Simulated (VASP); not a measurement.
# W (Im-3m) in VASP: further runs

W is run at these levels: PBE; tasks: single point.

All numbers are computed with VASP 6.6.1; they aren't measurements. Logs are shortened: lines on timing, memory, paths and dates and some standing lists are left out, and cuts for length are marked.

## 1. The cell of the first run

It takes space group Im-3m (No. 229, cubic). Conventional cell: a = 3.184 Å, b = 3.184 Å, c = 3.184 Å, α = 90.00°, β = 90.00°, γ = 90.00°. W (site symmetry m-3m) has 14 W at 2.76 to 3.18 Å within 3.6 Å.

## 2. Single point, PBE

Input file INCAR:

```
PREC = Accurate ; ENCUT = 520
EDIFF = 1E-6 ; ISMEAR = 0
SIGMA = 0.1 ; LREAL = False
LASPH = True ; NELM = 60
ALGO = Normal ; ISIF = 2
LWAVE = False ; LCHARG = False
GGA = PE ; NBANDS = 13
```

Input file KPOINTS:

```
regular mesh
0
Gamma
  18 18 18
```

Input file POSCAR:

```
W
1.0
   -1.5917742695      1.5917742695      1.5917742695
    1.5917742695     -1.5917742695      1.5917742695
    1.5917742695      1.5917742695     -1.5917742695
W
1
Direct
    0.0000000000      0.0000000000      0.0000000000
```

Potentials or basis: VASP PAW PBE potentials, release 64 (W_sv).

Run with:

```console
cat potpaw_PBE.64/W_sv/POTCAR > POTCAR
mpirun -np 1 vasp_std > vasp.out
```

OUTCAR:

```text
PREC = Accurate
   ENCUT = 520
   EDIFF = 1E-6
   ISMEAR = 0
   LREAL = False
   LASPH = True
   NELM = 60
   ISIF = 2
   GGA = PE

 ion  position               nearest neighbor table
   1  0.000  0.000  0.000-

  LATTYP: Found a body centered cubic cell.
 ALAT       =     3.1835485390

  Lattice vectors:

 A1 = (  -1.5917742695,   1.5917742695,   1.5917742695)
 A2 = (   1.5917742695,  -1.5917742695,   1.5917742695)
 A3 = (   1.5917742695,   1.5917742695,  -1.5917742695)

Analysis of symmetry for initial positions (statically):
=====================================================================
 Subroutine PRICEL returns:
 Original cell was already a primitive cell.

 Routine SETGRP: Setting up the symmetry group for a
 body centered cubic supercell.

 Subroutine GETGRP returns: Found 48 space group operations
 (whereof 48 operations were pure point group operations)
 out of a pool of 48 trial point group operations.

The static configuration has the point symmetry O_h .

Analysis of symmetry for dynamics (positions and initial velocities):
=====================================================================
 Subroutine PRICEL returns:
 Original cell was already a primitive cell.

 Routine SETGRP: Setting up the symmetry group for a
 body centered cubic supercell.

 Subroutine GETGRP returns: Found 48 space group operations
 (whereof 48 operations were pure point group operations)
 out of a pool of 48 trial point group operations.

The dynamic configuration has the point symmetry O_h .

 Subroutine INISYM returns: Found 48 space group operations
 (whereof 48 operations are pure point group operations),
 and found     1 'primitive' translations

----------------------------------------------------------------------------------------

                                     Primitive cell

  volume of cell :      16.1326

  direct lattice vectors                    reciprocal lattice vectors
    -1.591774269  1.591774269  1.591774269     0.000000000  0.314114890  0.314114890
     1.591774269 -1.591774269  1.591774269     0.314114890  0.000000000  0.314114890
     1.591774269  1.591774269 -1.591774269     0.314114890  0.314114890  0.000000000

  length of vectors
     2.757033909  2.757033909  2.757033909     0.444225538  0.444225538  0.444225538

  position of ions in fractional coordinates (direct lattice)
     0.000000000  0.000000000  0.000000000

  ion indices of the primitive-cell ions
   primitive index   ion index
                 1           1

----------------------------------------------------------------------------------------

 KPOINTS: regular mesh

Automatic generation of k-mesh.
 Grid dimensions read from file:
 generate k-points for:   18   18   18

 Generating k-lattice:

  Cartesian coordinates                     Fractional coordinates (reciprocal lattice)
     0.000000000  0.017450827  0.017450827     0.055555556  0.000000000  0.000000000
     0.017450827  0.000000000  0.017450827     0.000000000  0.055555556  0.000000000
     0.017450827  0.017450827  0.000000000     0.000000000  0.000000000  0.055555556

  Length of vectors
     0.024679197  0.024679197  0.024679197

  Shift w.r.t. Gamma in fractional coordinates (k-lattice)
     0.000000000  0.000000000  0.000000000

 Subroutine IBZKPT returns following result:
 ===========================================

 Found    195 irreducible k-points:

 Following reciprocal coordinates:
            Coordinates               Weight
  0.000000  0.000000  0.000000      1.000000
  0.055556  0.000000  0.000000     12.000000
  0.111111  0.000000  0.000000     12.000000
  0.166667  0.000000  0.000000     12.000000
  0.222222  0.000000  0.000000     12.000000
  0.277778  0.000000  0.000000     12.000000
[... 16 lines left out ...]
  0.333333  0.111111  0.000000     48.000000
  0.388889  0.111111  0.000000     48.000000
 [... further k-points ...]
   k-points           NKPTS =    195   k-points in BZ     NKDIM =    195   number of bands    NBANDS=     13
   number of dos      NEDOS =    301   number of ions     NIONS =      1
   total plane-waves  NPLWV =  13824
   dimension x,y,z NGX =    24 NGY =   24 NGZ =   24
   dimension x,y,z NGXF=    48 NGYF=   48 NGZF=   48
   ions per type =               1
   NGX,Y,Z   is equivalent  to a cutoff of  14.47, 14.47, 14.47 a.u.
   NGXF,Y,Z  is equivalent  to a cutoff of  28.94, 28.94, 28.94 a.u.
 SYSTEM =  unknown system
   PREC   = accura    normal or accurate (medium, high low for compatibility)
   ISTART =      0    job   : 0-new  1-cont  2-samecut
   ICHARG =      2    charge: 1-file 2-atom 10-const
   ISPIN  =      1    spin polarized calculation?
   LNONCOLLINEAR =      F non collinear calculations
   LSORBIT =      F    spin-orbit coupling
   LASPH  =      T    aspherical Exc in radial PAW
   ENCUT  =  520.0 eV  38.22 Ry    6.18 a.u.   5.13  5.13  5.13*2*pi/ulx,y,z
   NELM   =     60;   NELMIN=  2; NELMDL= -5     # of ELM steps
   EDIFF  = 0.1E-05   stopping-criterion for ELM
   LREAL  =      F    real-space projection
   EDIFFG = 0.1E-04   stopping-criterion for IOM
   NSW    =      0    number of steps for IOM
   IBRION =     -1    ionic relax: 0-MD 1-quasi-New 2-CG
   NFREE  =      0    steps in history (QN), initial steepest desc. (CG)
   ISIF   =      2    stress and relaxation
   ISYM   =      2    0-nonsym 1-usesym 2-fastsym
   POTIM  = 0.5000    time-step for ionic-motion
   TEBEG  =    0.0;   TEEND  =   0.0 temperature during run
   PSTRESS=    0.0 pullay stress
   NELECT =      14.0000    total number of electrons
   NUPDOWN=      -1.0000    fix difference up-down
   EMIN   =  10.00;   EMAX   =-10.00  energy-range for DOS
   EFERMI =   0.00;   METHOD = LEGACY
   ISMEAR =     0;   SIGMA  =   0.10  broadening in eV -4-tet -1-fermi 0-gaus
   EFERMI_NEDOS =   21; number of points for ismear=-14 and -15
   IALGO  =     38    algorithm
   IMIX   =      4    mixing-type and parameters
     AMIX     =   0.40;   BMIX     =  1.00
     AMIX_MAG =   1.60;   BMIX_MAG =  1.00
  volume/ion in A,a.u.               =      16.13       108.87
  Fermi-wavevector in a.u.,A,eV,Ry     =   1.561527  2.950857 33.175971  2.438365
  Thomas-Fermi vector in A             =   2.664579
   LORBIT       =      0    0 simple, 1 ext, 2 COOP (PROOUT), +10 PAW based schemes
   GGA     = PE    functional components
   LHFCALC =     F    Hartree Fock is set to
   AEXX    =    0.0000 exact exchange contribution
   IVDW    =     0    specifies the selected vdW correction
   LEPSILON=     F    determine dielectric tensor
   LRPA    =     F    only Hartree local field effects (RPA)
 non-spin polarized calculation
 Gauss-broadening in eV      SIGMA  =   0.10
  energy-cutoff  :      520.00
  volume of cell :       16.13
 maximum number of plane-waves:       466
 NGX is ok and might be reduce to    24

 number of electron      14.0000002 magnetization

 Free energy of the ion-electron system (eV)
  ---------------------------------------------------
  ext. energy  EPLUGINS =         0.00000000
  ---------------------------------------------------
  free energy    TOTEN  =       -12.95114071 eV

  energy without entropy =      -12.94756900  energy(sigma->0) =      -12.94935486

 E-fermi :  11.1896     XC(G=0): -13.5409

 val. band max:       11.1855221804   @ k =  -0.2778   0.3333   0.2222
 cond. band min:      11.2017831376   @ k =   0.5000   0.5000   0.2222
 fundamental gap:      0.0162609572
 Fermi energy:        11.1896367252

 k-point     1 :       0.0000    0.0000    0.0000
  band No.  band energies     occupation
      1     -63.0109      2.00000
      2     -26.5985      2.00000
      3     -26.5985      2.00000
      4     -26.5985      2.00000
      5       1.6511      2.00000
      6       9.9935      2.00000
      7       9.9935      2.00000
      8       9.9935      2.00000
      9      13.4130      0.00000
     10      13.4130      0.00000
     11      25.6673      0.00000
     12      25.6673      0.00000
     13      25.6673      0.00000

 k-point     2 :       0.0556    0.0000    0.0000
  band No.  band energies     occupation
      1     -63.0072      2.00000
      2     -26.6381      2.00000
      3     -26.6109      2.00000
      4     -26.5987      2.00000
      5       1.7979      2.00000
      6       9.9041      2.00000
      7       9.9737      2.00000
      8      10.1345      2.00000
      9      13.2694      0.00000
     10      13.4138      0.00000
     11      25.7927      0.00000
     12      25.9172      0.00000
     13      26.0255      0.00000

 k-point     3 :       0.1111    0.0000    0.0000
  band No.  band energies     occupation
      1     -62.9965      2.00000
      2     -26.7509      2.00000
      3     -26.6464      2.00000
      4     -26.5992      2.00000
      5       2.2223      2.00000
      6       9.6574      2.00000
      7       9.8878      2.00000
      8      10.5532      2.00000
      9      12.9609      0.00000
     10      13.4235      0.00000
     11      26.1059      0.00000
     12      26.6443      0.00000
     13      26.9376      0.00000

 k-point     4 :       0.1667    0.0000    0.0000
  band No.  band energies     occupation
      1     -62.9800      2.00000
      2     -26.9205      2.00000
      3     -26.7004      2.00000
      4     -26.6000      2.00000
      5       2.8730      2.00000
      6       9.3051      2.00000
      7       9.6929      2.00000
      8      11.2352      0.51909
      9      12.7325      0.00000
     10      13.4591      0.00000
     11      26.3750      0.00000
     12      27.7908      0.00000
     13      27.9005      0.00000

 k-point     5 :       0.2222    0.0000    0.0000
  band No.  band energies     occupation
      1     -62.9599      2.00000
      2     -27.1236      2.00000
      3     -26.7659      2.00000
      4     -26.6010      2.00000
      5       3.6493      2.00000
      6       8.9084      2.00000
      7       9.4487      2.00000
      8      12.1554      0.00000
      9      12.7258      0.00000
     10      13.5385      0.00000
     11      26.1864      0.00000
     12      27.9691      0.00000
     13      29.2848      0.00000

 k-point     6 :       0.2778    0.0000    0.0000
  band No.  band energies     occupation
      1     -62.9383      2.00000
      2     -27.3340      2.00000
      3     -26.8348      2.00000
      4     -26.6021      2.00000
      5       4.3793      2.00000
      6       8.5210      2.00000
      7       9.3761      2.00000
      8      12.9046      0.00000
      9      13.2726      0.00000
     10      13.6709      0.00000
     11      25.4041      0.00000
     12      26.7902      0.00000
     13      31.0524      0.00000

 k-point     7 :       0.3333    0.0000    0.0000
  band No.  band energies     occupation
      1     -62.9181      2.00000
      2     -27.5269      2.00000
      3     -26.8988      2.00000
      4     -26.6032      2.00000
      5       4.8563      2.00000
      6       8.1838      2.00000
      7       9.7196      2.00000
      8      13.1543      0.00000
      9      13.8480      0.00000
     10      14.5175      0.00000
     11      24.3893      0.00000
     12      25.1463      0.00000
     13      31.9855      0.00000
[... 193 lines left out ...]
 k-point    20 :       0.1667    0.1111   -0.0000
  band No.  band energies     occupation
      1     -62.9519      2.00000
      2     -27.1829      2.00000
      3     -26.7669      2.00000
      4     -26.6464      2.00000
      5       4.0132      2.00000
      6       8.9076      2.00000
      7       9.0879      2.00000
      8      12.4009      0.00000
      9      12.7256      0.00000
     10      13.8346      0.00000
     11      26.6960      0.00000
     12      27.5573      0.00000
     13      29.0636      0.00000

 k-point    21 :       0.2222    0.1111    0.0000
  band No.  band energies     occupation
      1     -62.9317      2.00000
      2     -27.3621      2.00000
      3     -26.8460      2.00000
      4     -26.6516      2.00000
      5       4.7589      2.00000
      6       8.5315      2.00000
      7       8.9832      2.00000
      8      12.5444      0.00000
      9      13.8708      0.00000
     10      14.0118      0.00000
     11      25.5226      0.00000
     12      27.0260      0.00000
     13      30.0756      0.00000

 k-point    22 :       0.2778    0.1111    0.0000
  band No.  band energies     occupation
      1     -62.9126      2.00000
      2     -27.5252      2.00000
      3     -26.9229      2.00000
      4     -26.6549      2.00000
      5       5.2666      2.00000
      6       8.2216      2.00000
      7       9.2303      2.00000
      8      12.8234      0.00000
      9      14.1144      0.00000
     10      15.1793      0.00000
     11      24.2609      0.00000
     12      25.6888      0.00000
     13      30.0282      0.00000

 k-point    23 :       0.3333    0.1111    0.0000
  band No.  band energies     occupation
      1     -62.8969      2.00000
      2     -27.6551      2.00000
      3     -26.9861      2.00000
      4     -26.6571      2.00000
      5       5.4489      2.00000
      6       7.9950      2.00000
      7       9.8653      2.00000
      8      13.0976      0.00000
      9      14.2520      0.00000
     10      16.4472      0.00000
     11      22.9972      0.00000
     12      24.4166      0.00000
     13      28.7521      0.00000

 k-point    24 :       0.3889    0.1111    0.0000
  band No.  band energies     occupation
      1     -62.8867      2.00000
      2     -27.7386      2.00000
      3     -27.0275      2.00000
      4     -26.6585      2.00000
      5       5.4563      2.00000
      6       7.8561      2.00000
      7      10.5775      2.00000
      8      13.1790      0.00000
      9      14.4735      0.00000
     10      17.4670      0.00000
     11      21.8671      0.00000
     12      23.6677      0.00000
     13      27.7502      0.00000

 [... further k-points ...]
[... 5 lines left out ...]
  --------------------------------------------------------------------------------------
  -------------------------------------------------------------------------------------
  Total        0.0489213      0.0489213      0.0489213     -0.0000000     -0.0000000      0.0000000
  in kB        4.8585184      4.8585184      4.8585184     -0.0000000     -0.0000000      0.0000000
  external PRESSURE =       4.8585184 kB  Pullay stress =       0.0000000 kB

 VOLUME and BASIS-vectors are now :
 -----------------------------------------------------------------------------
  energy-cutoff  :      520.00
  volume of cell :       16.13
      direct lattice vectors                 reciprocal lattice vectors
    -1.591774269  1.591774269  1.591774269     0.000000000  0.314114890  0.314114890
     1.591774269 -1.591774269  1.591774269     0.314114890  0.000000000  0.314114890
     1.591774269  1.591774269 -1.591774269     0.314114890  0.314114890  0.000000000

 POSITION                                       TOTAL-FORCE (eV/Angst)
 -----------------------------------------------------------------------------------
      0.00000      0.00000      0.00000         0.000000      0.000000      0.000000
 -----------------------------------------------------------------------------------
    total drift:                               -0.000000      0.000000     -0.000000

  FREE ENERGIE OF THE ION-ELECTRON SYSTEM (eV)
  ---------------------------------------------------
  free  energy   TOTEN  =       -12.9511407137 eV

  energy  without entropy=      -12.9475690024  energy(sigma->0) =      -12.94935486
```

It took 12 s on 1 thread of Intel Xeon 6975P-C (Granite Rapids), shared host; peak memory 0.17 GiB.

Results:

* Free energy: -12.9511 eV
* Pressure: 0.5 GPa
* Band gap on the k mesh: zero (bands 7 and 8 overlap by 6.24 eV)

Caveat: spin-orbit coupling is left out, which moves the levels of the heavy elements.

## 3. Single point, PBE

Input file INCAR:

```
SYSTEM = W
ALGO = Fast
EDIFF = 1E-7
ENCUT = 520
GGA = PE
ISIF = 2
ISMEAR = 0
ISYM = 0
LASPH = .TRUE.
LCHARG = .FALSE.
LREAL = .FALSE.
LWAVE = .FALSE.
NBANDS = 13
NELM = 100
PREC = Accurate
SIGMA = 0.1
```

Input file KPOINTS:

```
k-points
0
G
  11 11 21
  0 0 0
```

Input file POSCAR:

```
W
1.0
    3.1835485389      0.0000000000      0.0000000000
    0.0000000000      3.1835485389      0.0000000000
    1.5917742695     -1.5917742695      1.5917742695
W
1
Direct
    0.0000000000      0.0000000000      0.0000000000
```

Potentials or basis: VASP PAW PBE potentials, release 64 (W_sv).

Run with:

```console
cat potpaw_PBE.64/W_sv/POTCAR > POTCAR
mpirun -np 1 vasp_std > vasp.out
```

It took 1.7 min on 1 thread of Intel Xeon 6975P-C (Granite Rapids), shared host; peak memory 0.35 GiB.

Results (log left out):

| Quantity | Value |
| --- | --- |
| Free energy | -12.9555 eV |
| Pressure | 0.4 GPa |
| Band gap on the k mesh | zero (bands 7 and 8 overlap by 5.96 eV) |

Levels at points of the mesh, in eV from the Fermi level:
```tsv
k point	band 3	band 4	band 5	band 6	band 7	band 8	band 9	band 10	band 11	band 12
(0.00, 0.00, 0.00)	-37.83	-37.83	-9.58	-1.24	-1.24	-1.24	2.18	2.18	14.44	14.44
```

Caveat: spin-orbit coupling is left out, which moves the levels of the heavy elements.
